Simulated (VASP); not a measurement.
A run of VASP 6.6.1:

POSCAR

```
H4CO
1.0
    6.8512850000      0.0000000000      0.0000000000
    0.0000000000      6.8512850000      0.0000000000
    0.0000000000      0.0000000000      6.8512850000
C O H
6 6 24
Direct
   -0.0003940867      0.7655206286      0.8422653561
    0.5172022475      0.0246523097      0.6820326406
    0.1267207538      0.3872558214      0.1411268105
    0.5045184954      0.7908443453      0.1033090873
    0.5718051431      0.5444672058      0.5476198990
    1.0021331765      0.9691466637      0.3525470040
    0.0337600903      0.6031861176      0.7135449773
    0.4943598172      0.1164161176      0.5017306972
    0.2301757991      0.3563856999     -0.0368835919
    0.4613003254      0.9977982233      0.1435205221
    0.6754791254      0.4501053452      0.7051669869
    0.9020643573      0.7877354394      0.3814612879
   -0.1549490351      0.7952668733      0.8403387102
    0.1139786186      0.5124148244      0.7920412010
    0.0471882282      0.7466336607      0.9884131225
    0.0719573044      0.9022103153      0.8013679186
    0.5204425155     -0.1341354213      0.6639338460
    0.5657186936      0.2387727266      0.5336517164
    0.6499364718      0.0776788588      0.7741905351
    0.3867595641      0.0535519979      0.7758982439
   -0.0263162312      0.4156446564      0.0981859607
    0.3676974465      0.3403449134      0.0000000000
    0.1428345194      0.2537918069      0.2321900198
    0.1767405676      0.5141955122      0.2320878492
    0.4791509914      0.7713297578     -0.0562522213
    0.5252591302      1.0066286835      0.2767947911
    0.6509581779      0.7449259518      0.1365437287
    0.3853437713      0.6984675138      0.1579557703
    0.4191184573      0.5371984963      0.5846640448
    0.8168102772      0.4811652121      0.6924248517
    0.6005734691      0.6909944631      0.5317980496
    0.5880502709      0.4771075791      0.4036323113
    0.9465085747      1.0226110868      0.2190537979
    0.9769992053      0.7132092739      0.4742030145
    0.9488730946      1.0779583684      0.4719260693
    1.1589796659      0.9587252610      0.3707625650
```

INCAR.step1

```
SYSTEM = H4CO
PREC = Accurate
ENCUT = 520
ISMEAR = -1
SIGMA = 0.02
LREAL = Auto
LASPH = .TRUE.
NELM = 80
NBANDS = 66
GGA = PE
ALGO = Normal
EDIFF = 1E-4
LWAVE = .TRUE.
LCHARG = .FALSE.
```

INCAR.step2

```
SYSTEM = H4CO
PREC = Accurate
ENCUT = 520
EDIFF = 1E-6
ISMEAR = -1
SIGMA = 0.02
LREAL = Auto
LASPH = .TRUE.
NELM = 80
ALGO = Normal
ISIF = 2
LWAVE = .FALSE.
LCHARG = .FALSE.
METAGGA = R2SCAN
LMIXTAU = .TRUE.
IVDW = 12
VDW_S6 = 1.0
VDW_S8 = 0.78981345
VDW_A1 = 0.49484001
VDW_A2 = 5.73083694
NBANDS = 66
ISTART = 1
```

Contents of KPOINTS:

```
regular mesh
0
G
  1 1 1
  0 0 0
```

Potentials or basis: VASP PAW PBE potentials, release 64 (C, O, H).

Run with:

```sh
$ cat potpaw_PBE.64/C/POTCAR potpaw_PBE.64/O/POTCAR potpaw_PBE.64/H/POTCAR > POTCAR
$ cp INCAR.step1 INCAR
$ mpirun -np 1 vasp_gam > vasp.out
$ cp INCAR.step2 INCAR
$ mpirun -np 1 vasp_gam > vasp.out
```

Hardware: 1 thread of Intel(R) Xeon(R) Platinum 8488C (Sapphire Rapids) (shared host).

Q: Estimate the wall time of this run.

A: It took 2.6 min on 1 thread of Intel(R) Xeon(R) Platinum 8488C (Sapphire Rapids) (shared host), peak memory 0.43 GiB. Counts: k points 1.
